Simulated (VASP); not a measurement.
A run of VASP 6.6.1 is set up as follows.

File INCAR:

```
PREC = Accurate
ENCUT = 500
EDIFF = 1E-6
ISMEAR = 0
SIGMA = 0.01
LREAL = F
LASPH = T
NELM = 120
ALGO = Normal
ISIF = 2
LWAVE = F
LCHARG = F
GGA = PS
NBANDS = 16
GGA_COMPAT = F
```

KPOINTS

```
Automatic mesh
0
Gamma
  12 12 12
```

Contents of POSCAR:

```
GaSb
1.0
   -0.0245483275      3.0373878994      3.0373878994
    3.0373878994     -0.0245483275      3.0373878994
    3.0373878994      3.0373878994     -0.0245483275
Ga Sb
1 1
Direct
   -0.0006341376     -0.0006341376     -0.0006341376
    0.2506341376      0.2506341376      0.2506341376
```

Potentials or basis: VASP PAW PBE potentials, release 64 (Ga_d, Sb).

Launch:

```sh
$ cat potpaw_PBE.64/Ga_d/POTCAR potpaw_PBE.64/Sb/POTCAR > POTCAR
$ mpirun -np 1 vasp_std > vasp.out
```

Problem. Predict the band gap on the k mesh.

Solution. 0.07 eV, direct.

Problem. Predict the pressure.

Solution. 0.4 GPa.

Stress tensor (GPa, compression positive):
```
0.40 0.31 0.31
0.31 0.40 0.31
0.31 0.31 0.40
```

Caveat: the PAW data sets were made with another functional, which shifts forces and pressure a little; spin-orbit coupling is left out, which moves the levels of the heavy elements. A k mesh can miss the band edges.

The PBEsol single point behind this (2 atoms in its input) took 84 s on one MPI rank of Intel Xeon 6975P-C. The host was shared with other jobs, which can slow a run.
